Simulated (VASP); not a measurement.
# WC in VASP: a series of runs

Runs on WC. Level: PBE. Tasks: single point, relaxation of cell and atoms.

Program: VASP 6.6.1. These are calculated values, not measurements. Logs are shortened: lines on timing, memory, paths and dates and some standing lists are left out, and cuts for length are marked.

## 1. The cell of the first run

The typed cell holds 2 atoms: a = 3.097 Å, b = 3.097 Å, c = 3.099 Å, α = 59.97°, β = 59.98°, γ = 60.04°.

## 2. Single point, PBE

INCAR

```
  ALGO = Normal
  EDIFF = 1E-6
  ENCUT = 600
  GGA = PE
  GGA_COMPAT = F
  ISIF = 2
  ISMEAR = 0
  LASPH = T
  LCHARG = T
  LELF = T
  LREAL = F
  LVHAR = T
  LWAVE = F
  NBANDS = 16
  NELM = 120
  PREC = Accurate
  SIGMA = 0.2
```

KPOINTS

```
k-points
0
Gamma
  7 7 7
```

POSCAR

```
WC
1.0
    0.0000000000      2.1910151128      2.1882371481
    2.1914037454      0.0000000000      2.1882371481
    2.1914037454      2.1910151128      0.0000000000
W C
1 1
Direct
    0.0000000000      0.0000000000      0.0000000000
    0.5000000000      0.5000000000      0.5000000000
```

Potentials or basis: VASP PAW PBE potentials, release 64 (W_sv, C).

On the command line:

```bash
$ cat potpaw_PBE.64/W_sv/POTCAR potpaw_PBE.64/C/POTCAR > POTCAR
$ mpirun -np 1 vasp_std > vasp.out
```

OUTCAR:

```text
EDIFF = 1E-6
   ENCUT = 600
   GGA = PE
   ISIF = 2
   ISMEAR = 0
   LASPH = T
   LREAL = F
   NELM = 120
   PREC = Accurate

 ion  position               nearest neighbor table
   1  0.000  0.000  0.000-   2 2.19   2 2.19   2 2.19   2 2.19   2 2.19   2 2.19
   2  0.500  0.500  0.500-   1 2.19   1 2.19   1 2.19   1 2.19   1 2.19   1 2.19

  LATTYP: Found a face centered orthorhombic cell.
 ALAT       =     4.3764742962
 B/A-ratio  =     1.0012694989
 C/A-ratio  =     1.0014470997

  Lattice vectors:

 A1 = (   2.1914037454,  -2.1910151128,   0.0000000000)
 A2 = (   2.1914037454,   0.0000000000,   2.1882371481)
 A3 = (   0.0000000000,  -2.1910151128,   2.1882371481)

Analysis of symmetry for initial positions (statically):
=====================================================================
 Subroutine PRICEL returns:
 Original cell was already a primitive cell.

 Routine SETGRP: Setting up the symmetry group for a
 face centered orthorhombic supercell.

 Subroutine GETGRP returns: Found  8 space group operations
 (whereof  8 operations were pure point group operations)
 out of a pool of  8 trial point group operations.

The static configuration has the point symmetry D_2h.

Analysis of symmetry for dynamics (positions and initial velocities):
=====================================================================
 Subroutine PRICEL returns:
 Original cell was already a primitive cell.

 Routine SETGRP: Setting up the symmetry group for a
 face centered orthorhombic supercell.

 Subroutine GETGRP returns: Found  8 space group operations
 (whereof  8 operations were pure point group operations)
 out of a pool of  8 trial point group operations.

The dynamic configuration has the point symmetry D_2h.

 Subroutine INISYM returns: Found  8 space group operations
 (whereof  8 operations are pure point group operations),
 and found     1 'primitive' translations

----------------------------------------------------------------------------------------

                                     Primitive cell

  volume of cell :      21.0132

  direct lattice vectors                    reciprocal lattice vectors
     0.000000000  2.191015113  2.188237148    -0.228164254  0.228204724  0.228494430
     2.191403745  0.000000000  2.188237148     0.228164254 -0.228204724  0.228494430
     2.191403745  2.191015113  0.000000000     0.228164254  0.228204724 -0.228494430

  length of vectors
     3.096599593  3.096874584  3.098838105     0.395406155  0.395406155  0.395406155

  position of ions in fractional coordinates (direct lattice)
     0.000000000  0.000000000  0.000000000
     0.500000000  0.500000000  0.500000000

  ion indices of the primitive-cell ions
   primitive index   ion index
                 1           1
                 2           2

----------------------------------------------------------------------------------------

 KPOINTS: k-points

Automatic generation of k-mesh.
 Grid dimensions read from file:
 generate k-points for:    7    7    7

 Generating k-lattice:

  Cartesian coordinates                     Fractional coordinates (reciprocal lattice)
    -0.032594893  0.032600675  0.032642061     0.142857143  0.000000000  0.000000000
     0.032594893 -0.032600675  0.032642061     0.000000000  0.142857143  0.000000000
     0.032594893  0.032600675 -0.032642061    -0.000000000 -0.000000000  0.142857143

  Length of vectors
     0.056486594  0.056486594  0.056486594

  Shift w.r.t. Gamma in fractional coordinates (k-lattice)
     0.000000000  0.000000000  0.000000000

 Subroutine IBZKPT returns following result:
 ===========================================

 Found     64 irreducible k-points:

 Following reciprocal coordinates:
            Coordinates               Weight
  0.000000  0.000000  0.000000      1.000000
  0.142857  0.000000  0.000000      8.000000
  0.285714 -0.000000  0.000000      8.000000
  0.428571 -0.000000  0.000000      8.000000
  0.142857  0.142857  0.000000      2.000000
  0.285714  0.142857 -0.000000      8.000000
[... 16 lines left out ...]
  0.000000  0.142857  0.142857      2.000000
  0.285714  0.142857  0.142857      4.000000
 [... further k-points ...]
   k-points           NKPTS =     64   k-points in BZ     NKDIM =     64   number of bands    NBANDS=     16
   number of dos      NEDOS =    301   number of ions     NIONS =      2
   total plane-waves  NPLWV =  21952
   dimension x,y,z NGX =    28 NGY =   28 NGZ =   28
   dimension x,y,z NGXF=    56 NGYF=   56 NGZF=   56
   ions per type =               1   1
   NGX,Y,Z   is equivalent  to a cutoff of  15.03, 15.03, 15.02 a.u.
   NGXF,Y,Z  is equivalent  to a cutoff of  30.06, 30.06, 30.04 a.u.
 SYSTEM =  unknown system
   PREC   = accura    normal or accurate (medium, high low for compatibility)
   ISTART =      0    job   : 0-new  1-cont  2-samecut
   ICHARG =      2    charge: 1-file 2-atom 10-const
   ISPIN  =      1    spin polarized calculation?
   LNONCOLLINEAR =      F non collinear calculations
   LSORBIT =      F    spin-orbit coupling
   LASPH  =      T    aspherical Exc in radial PAW
   ENCUT  =  600.0 eV  44.10 Ry    6.64 a.u.   6.18  6.19  6.19*2*pi/ulx,y,z
   NELM   =    120;   NELMIN=  2; NELMDL= -5     # of ELM steps
   EDIFF  = 0.1E-05   stopping-criterion for ELM
   LREAL  =      F    real-space projection
   EDIFFG = 0.1E-04   stopping-criterion for IOM
   NSW    =      0    number of steps for IOM
   IBRION =     -1    ionic relax: 0-MD 1-quasi-New 2-CG
   NFREE  =      0    steps in history (QN), initial steepest desc. (CG)
   ISIF   =      2    stress and relaxation
   ISYM   =      2    0-nonsym 1-usesym 2-fastsym
   POTIM  = 0.5000    time-step for ionic-motion
   TEBEG  =    0.0;   TEEND  =   0.0 temperature during run
   PSTRESS=    0.0 pullay stress
   NELECT =      18.0000    total number of electrons
   NUPDOWN=      -1.0000    fix difference up-down
   EMIN   =  10.00;   EMAX   =-10.00  energy-range for DOS
   EFERMI =   0.00;   METHOD = LEGACY
   ISMEAR =     0;   SIGMA  =   0.20  broadening in eV -4-tet -1-fermi 0-gaus
   EFERMI_NEDOS =   21; number of points for ismear=-14 and -15
   IALGO  =     38    algorithm
   IMIX   =      4    mixing-type and parameters
     AMIX     =   0.40;   BMIX     =  1.00
     AMIX_MAG =   1.60;   BMIX_MAG =  1.00
  volume/ion in A,a.u.               =      10.51        70.90
  Fermi-wavevector in a.u.,A,eV,Ry     =   1.554778  2.938104 32.889818  2.417333
  Thomas-Fermi vector in A             =   2.658814
   LORBIT       =      0    0 simple, 1 ext, 2 COOP (PROOUT), +10 PAW based schemes
   GGA     = PE    functional components
   LHFCALC =     F    Hartree Fock is set to
   AEXX    =    0.0000 exact exchange contribution
   IVDW    =     0    specifies the selected vdW correction
   LEPSILON=     F    determine dielectric tensor
   LRPA    =     F    only Hartree local field effects (RPA)
 non-spin polarized calculation
 Gauss-broadening in eV      SIGMA  =   0.20
  energy-cutoff  :      600.00
  volume of cell :       21.01
 maximum number of plane-waves:       725
 NGX is ok and might be reduce to    28
   NGX = 13   NGY = 13   NGZ = 13

 number of electron      18.0000002 magnetization

 Free energy of the ion-electron system (eV)
  ---------------------------------------------------
  ext. energy  EPLUGINS =         0.00000000
  ---------------------------------------------------
  free energy    TOTEN  =       -21.58745636 eV

  energy without entropy =      -21.57063786  energy(sigma->0) =      -21.57904711

 E-fermi :  12.2569     XC(G=0): -13.7351

 val. band max:       12.1423582113   @ k =  -0.1429   0.1429  -0.0000
 cond. band min:      12.3723674367   @ k =  -0.1429   0.1429   0.1429
 fundamental gap:      0.2300092254
 Fermi energy:        12.2568673864

 k-point     1 :       0.0000    0.0000    0.0000
  band No.  band energies     occupation
      1     -63.0012      2.00000
      2     -26.9925      2.00000
      3     -26.9925      2.00000
      4     -26.9921      2.00000
      5      -3.3799      2.00000
      6       9.6846      2.00000
[... 8 lines left out ...]
     15      22.1350      0.00000
     16      35.6937      0.00000

 k-point     2 :       0.1429    0.0000    0.0000
  band No.  band energies     occupation
      1     -62.9942      2.00000
      2     -27.1080      2.00000
      3     -27.0051      2.00000
      4     -27.0046      2.00000
      5      -2.8175      2.00000
      6       8.0950      2.00000
[... 8 lines left out ...]
     15      23.3711      0.00000
     16      31.6836      0.00000

 k-point     3 :       0.2857   -0.0000    0.0000
  band No.  band energies     occupation
      1     -62.9784      2.00000
      2     -27.3602      2.00000
      3     -27.0332      2.00000
      4     -27.0321      2.00000
      5      -1.3215      2.00000
      6       5.6031      2.00000
[... 8 lines left out ...]
     15      24.9111      0.00000
     16      28.4092      0.00000

 k-point     4 :       0.4286   -0.0000    0.0000
  band No.  band energies     occupation
      1     -62.9657      2.00000
      2     -27.5553      2.00000
      3     -27.0556      2.00000
      4     -27.0540      2.00000
      5       0.6145      2.00000
      6       3.2912      2.00000
[... 8 lines left out ...]
     15      24.8697      0.00000
     16      24.8899      0.00000
[... 324 lines left out ...]
 k-point    22 :      -0.1429    0.0000    0.1429
  band No.  band energies     occupation
      1     -62.9842      2.00000
      2     -27.2293      2.00000
      3     -27.0763      2.00000
      4     -27.0078      2.00000
      5      -1.9745      2.00000
      6       6.6149      2.00000
[... 8 lines left out ...]
     15      24.7801      0.00000
     16      27.6983      0.00000

 k-point    23 :       0.0000    0.1429    0.1429
  band No.  band energies     occupation
      1     -62.9918      2.00000
      2     -27.0996      2.00000
      3     -27.0321      2.00000
      4     -27.0321      2.00000
      5      -2.6652      2.00000
      6       7.2988      2.00000
[... 8 lines left out ...]
     15      23.8263      0.00000
     16      31.5943      0.00000

 k-point    24 :       0.2857    0.1429    0.1429
  band No.  band energies     occupation
      1     -62.9842      2.00000
      2     -27.2294      2.00000
      3     -27.0764      2.00000
      4     -27.0077      2.00000
      5      -1.9740      2.00000
      6       6.6146      2.00000
[... 8 lines left out ...]
     15      24.7796      0.00000
     16      27.7015      0.00000

 [... further k-points ...]
[... 5 lines left out ...]
  --------------------------------------------------------------------------------------
  -------------------------------------------------------------------------------------
  Total        0.0316270      0.0455236      0.1438156      0.0000000      0.0000000      0.0000000
  in kB        2.4114431      3.4710011     10.9653993      0.0000000      0.0000000      0.0000000
  external PRESSURE =       5.6159478 kB  Pullay stress =       0.0000000 kB

 VOLUME and BASIS-vectors are now :
 -----------------------------------------------------------------------------
  energy-cutoff  :      600.00
  volume of cell :       21.01
      direct lattice vectors                 reciprocal lattice vectors
     0.000000000  2.191015113  2.188237148    -0.228164254  0.228204724  0.228494430
     2.191403745  0.000000000  2.188237148     0.228164254 -0.228204724  0.228494430
     2.191403745  2.191015113  0.000000000     0.228164254  0.228204724 -0.228494430

 POSITION                                       TOTAL-FORCE (eV/Angst)
 -----------------------------------------------------------------------------------
      0.00000      0.00000      0.00000         0.000000      0.000000      0.000000
      2.19140      2.19102      2.18824         0.000000      0.000000      0.000000
 -----------------------------------------------------------------------------------
    total drift:                               -0.000000      0.000000      0.000000

  FREE ENERGIE OF THE ION-ELECTRON SYSTEM (eV)
  ---------------------------------------------------
  free  energy   TOTEN  =       -21.5874563559 eV

  energy  without entropy=      -21.5706378581  energy(sigma->0) =      -21.57904711
```

It took 17 s on 1 thread of Intel Xeon 6975P-C (Granite Rapids), shared host; peak memory 0.17 GiB.

Results:

* Free energy: -21.5875 eV
* Pressure: 0.6 GPa
* Band gap on the k mesh: zero (band 9 reaches 13.23 eV, above the bottom of band 10 at 10.48 eV)

Caveat: spin-orbit coupling is left out, which moves the levels of the heavy elements.

## 3. Relaxation of cell and atoms, PBE

This run uses another cell than the first one, of 14.93 Å³/atom, 1.421 times its volume.

INCAR

```
SYSTEM = WC
  PREC = Accurate
  ENCUT = 600
  EDIFF = 1E-7
  ISMEAR = 0
  SIGMA = 0.2
  LREAL = .FALSE.
  LASPH = .TRUE.
  NELM = 120
  ALGO = Normal
  ISIF = 3
  LWAVE = .FALSE.
  LCHARG = .FALSE.
  GGA = PE
  IBRION = 2
  NSW = 36
  EDIFFG = -0.08
  GGA_COMPAT = .FALSE.
  NELMIN = 4
```

KPOINTS

```
regular mesh
0
G
  7 7 7
  0 0 0
```

POSCAR

```
WC
1.0
    0.0000000000      2.4621597700      2.4621597700
    2.4621597700      0.0000000000      2.4621597700
    2.4621597700      2.4621597700      0.0000000000
W C
1 1
Direct
    0.5000000000      0.5000000000      0.5000000000
    0.0000000000      0.0000000000      0.0000000000
```

Potentials or basis: VASP PAW PBE potentials, release 64 (W_sv, C).

On the command line:

```bash
$ cat potpaw_PBE.64/W_sv/POTCAR potpaw_PBE.64/C/POTCAR > POTCAR
$ mpirun -np 1 vasp_std > vasp.out
```

Run time: 26 s. Hardware: 1 thread of AMD EPYC 9R45 (Zen 5), shared host; peak memory 0.15 GiB.

The run converged. Its results:

* Free energy: -21.5952 eV
* Relaxed volume: 10.50 Å³/atom
* Relaxed cell: a = 3.097 Å, b = 3.097 Å, c = 3.097 Å, α = 60.00°, β = 60.00°, γ = 60.00°
* Space group after relaxing (to 0.05 Å): Fm-3m (No. 225)
* Energy gained by relaxing: 1113.0 meV/atom
* Ionic steps: 5
* Pressure after relaxing: 0.7 GPa

Step by step:
```tsv
step	energy change (eV)	largest force (eV/Å)	pressure (GPa)	volume (Å³)
1	0.0000	0.0000	-58.64	29.85
2	9.8068	0.0000	691.30	11.92
3	-2.1365	0.0000	-19.98	22.40
4	-2.2004	0.0000	-11.27	21.75
5	-2.2260	0.0000	0.71	21.00
```

Final structure:
```xyz
2
Lattice="0.0000 2.1899 2.1899 2.1899 0.0000 2.1899 2.1899 2.1899 0.0000" Properties=species:S:1:pos:R:3 pbc="T T T"
W     2.1899    2.1899    2.1899
C     0.0000    0.0000    0.0000
```

Levels at points of the mesh, in eV from the Fermi level:
| k point | band 6 | band 7 | band 8 | band 9 | band 10 | band 11 | band 12 | band 13 |
| --- | --- | --- | --- | --- | --- | --- | --- | --- |
| (0.00, 0.00, 0.00) | -2.57 | -2.57 | -2.57 | -0.88 | -0.88 | -0.88 | -0.77 | -0.77 |

Caveat: the volume moved by over 15 % at a fixed basis, so the end points are rough; the bands computed are all filled at some k points, so no gap is given; spin-orbit coupling is left out, which moves the levels of the heavy elements.

## 4. Single point, PBE

INCAR

```
SYSTEM = WC
PREC = Accurate
ENCUT = 600
EDIFF = 1E-6
ISMEAR = 0
SIGMA = 0.2
LREAL = .FALSE.
LASPH = .TRUE.
NELM = 120
ALGO = Normal
ISIF = 2
LWAVE = .FALSE.
LCHARG = .TRUE.
GGA = PE
LELF = .TRUE.
LVHAR = .TRUE.
NBANDS = 36
GGA_COMPAT = .FALSE.
```

KPOINTS

```
regular mesh
0
G
  5 5 2
  0 0 0
```

POSCAR

```
WC
1.0
    3.0692942590     -0.0000000025      0.0000000000
   -1.5346471273      2.6580868013      0.0000000000
    0.0000000000      0.0000000000      7.7208942868
W C
3 3
Direct
    0.6670544670      0.0000000000      0.6666666667
    0.0000000000      0.6670544670      0.3333333333
    0.3329455330      0.3329455330      0.0000000000
    0.6665377149      0.0000000000      0.1666666667
    0.0000000000      0.6665377149      0.8333333333
    0.3334622851      0.3334622851      0.5000000000
```

On the command line:

```bash
$ cat potpaw_PBE.64/W_sv/POTCAR potpaw_PBE.64/C/POTCAR > POTCAR
$ mpirun -np 1 vasp_std > vasp.out
```

Wall time 20 s (1 thread of AMD EPYC 9R45 (Zen 5), shared host); peak memory 0.18 GiB.

It converged, with:

```
Free energy            : -64.7982 eV
Pressure               : 0.7 GPa
Band gap on the k mesh : zero (band 27 reaches 13.08 eV, above the bottom of band 28 at 10.78 eV)
```

Stress tensor (GPa, compression positive):
```
0.78 0.00 0.00
0.00 0.78 0.00
0.00 0.00 0.69
```

Levels at points of the mesh, in eV from the Fermi level:
```tsv
k point	band 24	band 25	band 26	band 27	band 28	band 29
(0.00, 0.00, 0.00)	-2.72	-1.28	-1.04	-1.04	-1.02	-1.02
(0.00, 0.00, 0.50)	-4.14	-1.76	-1.76	-1.76	-1.75	-0.49
```

Caveat: the k points lie up to 0.47 Å⁻¹ apart; spin-orbit coupling is left out, which moves the levels of the heavy elements.

## 5. Summary

| task | cell | k mesh | gap on the mesh (eV) | pressure (GPa) |
| --- | --- | --- | --- | --- |
| single point | a = 3.097, b = 3.097, c = 3.099 Å, angles 60.0, 60.0, 60.0°, 2 atoms | 7 × 7 × 7 | none | 0.6 |
| relaxation of cell and atoms | relaxed from a = 3.482 Å, angles 60.0°, 2 atoms | 7 × 7 × 7 | - | 0.7 |
| single point | a = 3.069, b = 3.069, c = 7.721 Å, angles 90.0, 90.0, 120.0°, 6 atoms | 5 × 5 × 2 | none | 0.7 |

Alike in all rows: level PBE; potentials or basis VASP PAW PBE potentials, release 64 (W_sv, C); no spin polarisation; cutoff (eV) 600; smearing gaussian 0.2 eV.

Caveats: some runs use coarse meshes; spin-orbit coupling is left out, which moves the levels of the heavy elements; the volume moved by over 15 % at a fixed basis, so the end points are rough (some runs); the bands computed are all filled at some k points, so no gap is given (some runs).

Total energies depend on the potentials used, so only differences within one code and one set of settings carry meaning.
